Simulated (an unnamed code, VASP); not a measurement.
One calculation of BaTe, two programs

```
CELL_PARAMETERS angstrom
0.00000 3.42398 3.42398
3.42398 0.00000 3.42398
3.42398 3.42398 0.00000
ATOMIC_POSITIONS crystal
Ba 0.50000 0.50000 0.50000
Te 0.00000 0.00000 0.00000
```

Alike in both runs: task single point; functional PBEsol; k mesh 8 × 8 × 8; occupations gaussian, width 0.05 eV; no spin polarisation.

|  | VASP | unnamed code |
| --- | --- | --- |
| version | VASP 6.6.1 | unnamed code |
| potentials or method | VASP PAW PBE potentials, release 64 (Ba_sv, Te) | scalar-relativistic, plane waves, PAW |
| plane-wave cutoff (eV) | 520 | 420 |
| valence electrons in the cell | 16 | 26 |

```tsv
	VASP	unnamed code	unnamed code less VASP
gap on the k mesh at the Fermi level (eV)	1.27	1.37	+0.099
least direct gap on the mesh (eV)	1.66	1.72	+0.062
pressure (GPa)	1.9	1.4	-0.44
```

VASP's potentials were made for PBE, not for PBEsol. The functional is the same, so the differences come from potentials, cutoffs and numerics. VASP's potentials hold 16 valence electrons a cell and the unnamed code's 26, so a difference there can come from the potentials and not from the codes.

Neither program's run includes spin-orbit coupling.
